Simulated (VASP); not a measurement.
Set up this calculation in VASP 6.6.1, as the native input.

- Task: single point
- Functional: PBE
- Potentials or basis: VASP PAW PBE potentials, release 64 (Be, Cd)
- Cutoff: 520 eV
- k mesh: 6 × 6 × 1
- Occupations: gaussian, width 0.1 eV
- Spin: no spin polarisation
- Dipole correction: yes
- Further INCAR settings: ALGO = Normal; EDIFF = 1e-06; NBANDS = 17; NELMDL = -8

The structure of Be3Cd lies in POSCAR:

```
Be3Cd
1.0
    4.7586580000      0.0000000000      0.0000000000
   -2.3793290000      4.1211180000      0.0000000000
    0.0000000000      0.0000000000     14.0000000000
Be Cd
3 1
Direct
    0.5000000000      0.0000000000      0.5000000000
    0.0000000000      0.5000000000      0.5000000000
    0.5000000000      0.5000000000      0.5000000000
    0.0000000000      0.0000000000      0.5000000000
```

The cell was generated, and may not be a known phase.

These files were run (other wordings do the same):

INCAR

```
PREC     = Accurate       # precision mode
ENCUT    = 520            # plane-wave cutoff, eV
EDIFF    = 1E-6           # SCF threshold, eV
ISMEAR   = 0              # smearing method
SIGMA    = 0.1            # smearing width, eV
LREAL    = F              # projectors in reciprocal space
LASPH    = T              # aspherical terms in the spheres
NELM     = 120            # most SCF steps
ALGO     = Normal         # electronic algorithm
ISIF     = 2              # what is computed and relaxed
LWAVE    = F              # write WAVECAR
LCHARG   = F              # write CHGCAR
LDIPOL   = T            
IDIPOL   = 3            
DIPOL    = 0.5 0.5 0.500
GGA      = PE             # functional
NBANDS   = 17             # bands
GGA_COMPAT= F            
NELMDL   = -8
```

KPOINTS

```
Automatic mesh
0
Gamma
  6 6 1
```

Potentials or basis: VASP PAW PBE potentials, release 64 (Be, Cd).

Run with:

```sh
$ cat potpaw_PBE.64/Be/POTCAR potpaw_PBE.64/Cd/POTCAR > POTCAR
$ mpirun -np 1 vasp_std > vasp.out
```

It gave:

| Quantity | Value |
| --- | --- |
| Band gap on the k mesh | zero (bands 9 and 10 overlap by 2.80 eV) |

Run time: 78 s on 1 thread of Intel Xeon 8481C, on a shared host, peak memory 0.35 GiB.
